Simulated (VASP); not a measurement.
# GaCu6Si (P1) in VASP: relaxation of cell and atoms with PBE

Aim: the relaxation of cell and atoms of GaCu6Si with PBE.

Program: VASP 6.6.1. These are calculated values, not measurements. Logs are shortened: lines on timing, memory, paths and dates and some standing lists are left out, and cuts for length are marked.

**1. The cell of the first run**

The typed cell holds 16 atoms: a = 5.972 Å, b = 5.972 Å, c = 5.972 Å, α = 90.00°, β = 90.00°, γ = 90.00°.

**2. Relaxation of cell and atoms, PBE**

File INCAR:

```
SYSTEM = GaCu6Si
  ALGO = Fast
  EDIFF = 1E-6
  EDIFFG = -0.04
  ENCUT = 600
  GGA = PE
  IBRION = 2
  ISIF = 3
  ISMEAR = 0
  ISYM = 0
  LASPH = .TRUE.
  LCHARG = .FALSE.
  LREAL = Auto
  LWAVE = .FALSE.
  NELM = 60
  NSW = 70
  PREC = Accurate
  SIGMA = 0.1
```

File KPOINTS:

```
Automatic mesh
0
Gamma
  2 2 2
  0.5 0.5 0.5
```

File POSCAR:

```
GaCu6Si
1.0
    5.9720926000      0.0000000000      0.0000000000
    0.0000000000      5.9720926000      0.0000000000
    0.0000000000      0.0000000000      5.9720926000
Si Cu Ga
2 12 2
Direct
    0.0003302987      0.9901058811      0.4955205495
    0.2490214757      0.7481203796      0.7523137220
    0.9990468116      0.0023337893      0.9974115787
    0.4894417910      0.9964786663      0.9977139475
    0.0030557288      0.5017785928      0.0040540207
    0.2509503501      0.2505527954      0.2465965699
    0.4983679527      0.5020104401      0.0036985141
    0.5027369113      0.0012578380      0.5020356889
    0.7509183723      0.2479365113      0.2538518630
    0.9952010181      0.4971354522      0.4965857509
    0.2505178809      0.7492120518      0.2476422311
    0.2550874519      0.2481788853      0.7443056216
    0.7487098024      0.7493247158      0.2478156701
    0.7509569967      0.7510273682      0.7489625859
    0.4962583354      0.4931458743      0.5044921408
    0.7570004255      0.2491388195      0.7420752861
```

Potentials or basis: VASP PAW PBE potentials, release 64 (Si, Cu, Ga_d).

On the command line:

```bash
> cat potpaw_PBE.64/Si/POTCAR potpaw_PBE.64/Cu/POTCAR potpaw_PBE.64/Ga_d/POTCAR > POTCAR
> mpirun -np 1 vasp_std > vasp.out
```

OUTCAR:

```text
SYSTEM = GaCu6Si
   EDIFF = 1E-6
   EDIFFG = -0.04
   ENCUT = 600
   GGA = PE
   IBRION = 2
   ISIF = 3
   ISMEAR = 0
   ISYM = 0
   LASPH = .TRUE.
   LREAL = Auto
   NELM = 60
   NSW = 70
   PREC = Accurate

 ion  position               nearest neighbor table
   1  0.000  0.990  0.496-  11 2.55  13 2.55  14 2.56   2 2.58   9 2.58  16 2.58   6 2.62  12 2.63
                            10 2.94
   2  0.249  0.748  0.752-   4 2.53   5 2.57   7 2.58   1 2.58   3 2.58  15 2.59   8 2.61  10 2.62
                            11 2.96
   3  0.999  0.002  0.997-  16 2.57  14 2.58   6 2.58   2 2.58   9 2.59  13 2.60  11 2.60  12 2.60
[... 23 lines left out ...]
  15  0.496  0.493  0.504-  12 2.50  16 2.56   6 2.57   2 2.59   9 2.59  14 2.61  11 2.62  13 2.64

  16  0.757  0.249  0.742-  10 2.52   8 2.56  15 2.56   3 2.57   1 2.58   5 2.62   7 2.67   4 2.68

IMPORTANT INFORMATION: All symmetrisations will be switched off!
NOSYMM: (Re-)initialisation of all symmetry stuff for point group C_1.

----------------------------------------------------------------------------------------

                                     Primitive cell

  volume of cell :     213.0000

  direct lattice vectors                    reciprocal lattice vectors
     5.972092600  0.000000000  0.000000000     0.167445495  0.000000000  0.000000000
     0.000000000  5.972092600  0.000000000     0.000000000  0.167445495  0.000000000
     0.000000000  0.000000000  5.972092600     0.000000000  0.000000000  0.167445495

  length of vectors
     5.972092600  5.972092600  5.972092600     0.167445495  0.167445495  0.167445495

  position of ions in fractional coordinates (direct lattice)
     0.000330299  0.990105881  0.495520550
     0.249021476  0.748120380  0.752313722
     0.999046812  0.002333789  0.997411579
     0.489441791  0.996478666  0.997713948
     0.003055729  0.501778593  0.004054021
     0.250950350  0.250552795  0.246596570
[... 8 lines left out ...]
     0.496258335  0.493145874  0.504492141
     0.757000426  0.249138819  0.742075286

  ion indices of the primitive-cell ions
   primitive index   ion index
                 1           1
                 2           2
                 3           3
                 4           4
                 5           5
                 6           6
[... 8 lines left out ...]
                15          15
                16          16

----------------------------------------------------------------------------------------

 KPOINTS: Automatic mesh

Automatic generation of k-mesh.
 Grid dimensions read from file:
 generate k-points for:    2    2    2

 Generating k-lattice:

  Cartesian coordinates                     Fractional coordinates (reciprocal lattice)
     0.083722747  0.000000000  0.000000000     0.500000000  0.000000000  0.000000000
     0.000000000  0.083722747  0.000000000     0.000000000  0.500000000  0.000000000
     0.000000000  0.000000000  0.083722747     0.000000000  0.000000000  0.500000000

  Length of vectors
     0.083722747  0.083722747  0.083722747

  Shift w.r.t. Gamma in fractional coordinates (k-lattice)
     0.500000000  0.500000000  0.500000000

 Subroutine IBZKPT returns following result:
 ===========================================

 Found      4 irreducible k-points:

 Following reciprocal coordinates:
            Coordinates               Weight
  0.250000  0.250000  0.250000      2.000000
 -0.250000  0.250000  0.250000      2.000000
 -0.250000 -0.250000  0.250000      2.000000
  0.250000 -0.250000  0.250000      2.000000
   k-points           NKPTS =      4   k-points in BZ     NKDIM =      4   number of bands    NBANDS=     99
   number of dos      NEDOS =    301   number of ions     NIONS =     16
   total plane-waves  NPLWV = 110592
   dimension x,y,z NGX =    48 NGY =   48 NGZ =   48
   dimension x,y,z NGXF=    96 NGYF=   96 NGZF=   96
   ions per type =               2  12   2
   NGX,Y,Z   is equivalent  to a cutoff of  13.36, 13.36, 13.36 a.u.
   NGXF,Y,Z  is equivalent  to a cutoff of  26.72, 26.72, 26.72 a.u.
 SYSTEM =  GaCu6Si
   PREC   = accura    normal or accurate (medium, high low for compatibility)
   ISTART =      0    job   : 0-new  1-cont  2-samecut
   ICHARG =      2    charge: 1-file 2-atom 10-const
   ISPIN  =      1    spin polarized calculation?
   LNONCOLLINEAR =      F non collinear calculations
   LSORBIT =      F    spin-orbit coupling
   LASPH  =      T    aspherical Exc in radial PAW
   ENCUT  =  600.0 eV  44.10 Ry    6.64 a.u.  11.93 11.93 11.93*2*pi/ulx,y,z
   NELM   =     60;   NELMIN=  2; NELMDL= -5     # of ELM steps
   EDIFF  = 0.1E-05   stopping-criterion for ELM
   LREAL  =      T    real-space projection
   EDIFFG = -.4E-01   stopping-criterion for IOM
   NSW    =     70    number of steps for IOM
   IBRION =      2    ionic relax: 0-MD 1-quasi-New 2-CG
   NFREE  =      1    steps in history (QN), initial steepest desc. (CG)
   ISIF   =      3    stress and relaxation
   ISYM   =      0    0-nonsym 1-usesym 2-fastsym
   POTIM  = 0.5000    time-step for ionic-motion
   TEBEG  =    0.0;   TEEND  =   0.0 temperature during run
   PSTRESS=    0.0 pullay stress
   NELECT =     166.0000    total number of electrons
   NUPDOWN=      -1.0000    fix difference up-down
   EMIN   =  10.00;   EMAX   =-10.00  energy-range for DOS
   EFERMI =   0.00;   METHOD = LEGACY
   ISMEAR =     0;   SIGMA  =   0.10  broadening in eV -4-tet -1-fermi 0-gaus
   EFERMI_NEDOS =   21; number of points for ismear=-14 and -15
   IALGO  =     68    algorithm
   IMIX   =      4    mixing-type and parameters
     AMIX     =   0.40;   BMIX     =  1.00
     AMIX_MAG =   1.60;   BMIX_MAG =  1.00
  volume/ion in A,a.u.               =      13.31        89.84
  Fermi-wavevector in a.u.,A,eV,Ry     =   1.506553  2.846972 30.881157  2.269701
  Thomas-Fermi vector in A             =   2.617255
   LORBIT       =      0    0 simple, 1 ext, 2 COOP (PROOUT), +10 PAW based schemes
   GGA     = PE    functional components
   LHFCALC =     F    Hartree Fock is set to
   AEXX    =    0.0000 exact exchange contribution
   IVDW    =     0    specifies the selected vdW correction
   LEPSILON=     F    determine dielectric tensor
   LRPA    =     F    only Hartree local field effects (RPA)
 conjugate gradient relaxation of ions
 non-spin polarized calculation
 RMM-DIIS sequential band-by-band and
 Gauss-broadening in eV      SIGMA  =   0.10
  energy-cutoff  :      600.00
  volume of cell :      213.00
 maximum number of plane-waves:      7127
   NGX = 23   NGY = 23   NGZ = 23

--------------------------------------- Ionic step        1  -------------------------------------------

 number of electron     166.0000059 magnetization

 Free energy of the ion-electron system (eV)
  ---------------------------------------------------
  ext. energy  EPLUGINS =         0.00000000
  ---------------------------------------------------
  free energy    TOTEN  =       -60.81400210 eV

  energy without entropy =      -60.75552435  energy(sigma->0) =      -60.78476323

------------------------ aborting loop because EDIFF is reached ----------------------------------------

  FORCE on cell =-STRESS in cart. coord.  units (eV):
  Direction    XX          YY          ZZ          XY          YZ          ZX
  --------------------------------------------------------------------------------------
  -------------------------------------------------------------------------------------
  Total       -8.6883705     -8.5599858     -8.5269457     -0.6686277     -0.0411043     -0.0400342
  in kB      -65.3535700    -64.3878656    -64.1393389     -5.0293905     -0.3091846     -0.3011356
  external PRESSURE =     -64.6269248 kB  Pullay stress =       0.0000000 kB
[... 131 lines left out ...]
  FREE ENERGIE OF THE ION-ELECTRON SYSTEM (eV)
  ---------------------------------------------------
  free  energy   TOTEN  =       -61.2233861265 eV

  energy  without entropy=      -61.1629839826  energy(sigma->0) =      -61.19318505

[... ionic steps 4 to 29 ...]

--------------------------------------- Ionic step       30  -------------------------------------------

 number of electron     165.9999995 magnetization

------------------------ aborting loop because EDIFF is reached ----------------------------------------
[... 95 lines left out ...]
--------------------------------------- Ionic step       32  -------------------------------------------

 number of electron     166.0000002 magnetization

 Free energy of the ion-electron system (eV)
  ---------------------------------------------------
  ext. energy  EPLUGINS =         0.00000000
  ---------------------------------------------------
  free energy    TOTEN  =       -61.56643509 eV

  energy without entropy =      -61.56388657  energy(sigma->0) =      -61.56516083

 E-fermi :   7.8919     XC(G=0): -12.4077

 val. band max:        7.7171581256   @ k =   0.2500   0.2500   0.2500
 cond. band min:       8.0485115458   @ k =  -0.2500   0.2500   0.2500
 fundamental gap:      0.3313534202
 Fermi energy:         7.8918901815

 k-point     1 :       0.2500    0.2500    0.2500
  band No.  band energies     occupation
      1      -6.9564      2.00000
      2      -6.9037      2.00000
      3      -6.8748      2.00000
      4      -6.8622      2.00000
      5      -6.8590      2.00000
      6      -6.8346      2.00000
[... 87 lines left out ...]
     94      12.6896      0.00000
     95      13.1614      0.00000

 k-point     2 :      -0.2500    0.2500    0.2500
  band No.  band energies     occupation
      1      -6.9565      2.00000
      2      -6.9034      2.00000
      3      -6.8757      2.00000
      4      -6.8624      2.00000
      5      -6.8584      2.00000
      6      -6.8348      2.00000
[... 87 lines left out ...]
     94      12.6045      0.00000
     95      12.8221      0.00000

 k-point     3 :      -0.2500   -0.2500    0.2500
  band No.  band energies     occupation
      1      -6.9564      2.00000
      2      -6.9037      2.00000
      3      -6.8748      2.00000
      4      -6.8622      2.00000
      5      -6.8590      2.00000
      6      -6.8346      2.00000
[... 87 lines left out ...]
     94      12.6914      0.00000
     95      13.1595      0.00000

 k-point     4 :       0.2500   -0.2500    0.2500
  band No.  band energies     occupation
      1      -6.9568      2.00000
      2      -6.9039      2.00000
      3      -6.8759      2.00000
      4      -6.8621      2.00000
      5      -6.8578      2.00000
      6      -6.8351      2.00000
[... 87 lines left out ...]
     94      12.5413      0.00000
     95      12.8017      0.00000
 [bands above 95 left out]

------------------------ aborting loop because EDIFF is reached ----------------------------------------

  FORCE on cell =-STRESS in cart. coord.  units (eV):
  Direction    XX          YY          ZZ          XY          YZ          ZX
  --------------------------------------------------------------------------------------
  -------------------------------------------------------------------------------------
  Total        0.2089868      0.2551670      0.4317138      0.1291499      0.0975258     -0.1240726
  in kB        1.6624442      2.0297971      3.4341881      1.0273592      0.7757965     -0.9869700
  external PRESSURE =       2.3754764 kB  Pullay stress =       0.0000000 kB
[... 31 lines left out ...]
  FREE ENERGIE OF THE ION-ELECTRON SYSTEM (eV)
  ---------------------------------------------------
  free  energy   TOTEN  =       -61.5664350858 eV

  energy  without entropy=      -61.5638865713  energy(sigma->0) =      -61.56516083

 reached required accuracy - stopping structural energy minimisation
```

Run time: 34 min. Hardware: 1 thread of Intel Xeon 6975P-C (Granite Rapids), shared host; peak memory 0.41 GiB.

What came out:

```yaml
Free_energy: -61.5664 eV
Relaxed_volume: 12.59 Å³/atom
Relaxed_cell: a = 5.653 Å, b = 5.650 Å, c = 6.310 Å, α = 89.94°, β = 90.05°, γ = 92.10°
Space_group_after_relaxing_to_0.1_Å: C2/m (No. 12)
Energy_gained_by_relaxing: 47.0 meV/atom
Ionic_steps: 32
Pressure_after_relaxing: 0.2 GPa
Largest_force_after_relaxing: 0.028 eV/Å
Band_gap_on_the_k_mesh: zero (bands 83 and 84 overlap by 0.45 eV)
```

Forces in eV/Å, atoms in the order of the input:
```
Si   0.002 -0.004  0.008
Si  -0.009 -0.009 -0.015
Cu   0.006  0.006 -0.018
Cu  -0.021  0.005 -0.017
Cu   0.012 -0.004  0.002
Cu  -0.001 -0.015  0.017
Cu  -0.015 -0.016 -0.018
Cu   0.001  0.005  0.027
Cu  -0.002 -0.006  0.014
Cu  -0.016  0.006  0.005
Cu  -0.002  0.017  0.006
Cu   0.011  0.007 -0.016
Cu   0.021  0.011  0.015
Cu   0.007 -0.015 -0.006
Ga  -0.003  0.004 -0.005
Ga   0.009  0.008  0.001
```

The path:
```
step  energy change (eV)  largest force (eV/Å)  pressure (GPa)  volume (Å³)
   1              0.0000                1.0353           -6.46       213.00
   2             -0.4043                0.7452            2.73       196.87
   3             -0.4094                0.7852            1.46       198.40
   4             -0.5388                0.3965            1.05       199.03
   5             -0.6105                0.2510            0.83       199.91
   6             -0.6110                0.2638            0.76       199.99
   7             -0.6330                0.1316           -0.62       202.26
   8             -0.6333                0.1205           -0.97       202.65
   9             -0.6443                0.1213            0.09       201.27
  10             -0.6443                0.1081           -0.02       201.36
  11             -0.6498                0.0473            0.18       201.12
  12             -0.6546                0.0782            0.42       200.79
  13             -0.6550                0.2161            0.99       200.11
  14             -0.6565                0.1392            0.68       200.45
  15             -0.6586                0.1492            0.66       200.55
  16             -0.6649                0.1756            0.45       200.86
  17             -0.6765                0.2268            0.14       201.46
  18             -0.6891                0.3223           -0.36       202.61
  19             -0.6976                0.3125           -0.41       202.72
  20             -0.7144                0.2977           -0.53       203.04
  21             -0.7014                0.2858           -0.67       203.51
  22             -0.7175                0.2916           -0.52       203.19
  23             -0.7272                0.2360           -0.26       202.73
  24             -0.7377                0.1565            0.15       201.99
  25             -0.7390                0.1260            0.93       200.52
  26             -0.7417                0.1179            0.46       201.20
  27             -0.7456                0.0946            0.12       201.69
  28             -0.7472                0.0790            0.00       202.05
  29             -0.7475                0.0702           -0.65       202.77
  30             -0.7479                0.0671           -0.34       202.45
  31             -0.7505                0.0468           -0.33       202.15
  32             -0.7524                0.0284            0.24       201.41
```

Final structure:
```
Si Cu Ga
1.0
     5.65180   -0.10340   -0.00396
    -0.10389    5.64954    0.00451
    -0.00158    0.00183    6.30999
Si Cu Ga
2 12 2
Direct
  0.00081 0.99471 0.48487
  0.24775 0.74756 0.76366
  0.00572 0.99528 0.00221
  0.49304 0.99427 0.98905
  0.00592 0.50371 0.99564
  0.24414 0.24243 0.25810
  0.49555 0.50076 0.00626
  0.49146 0.98971 0.51254
  0.75338 0.24156 0.24218
  0.00688 0.51020 0.50586
  0.24983 0.75294 0.24588
  0.23833 0.24343 0.73650
  0.75220 0.75687 0.25324
  0.75871 0.75650 0.74117
  0.50308 0.49725 0.48302
  0.75080 0.25055 0.76490
```

Caveat: the k points lie up to 0.56 Å⁻¹ apart in the final cell.

The gap in the log of VASP goes by the Fermi energy; the results here count the filled bands.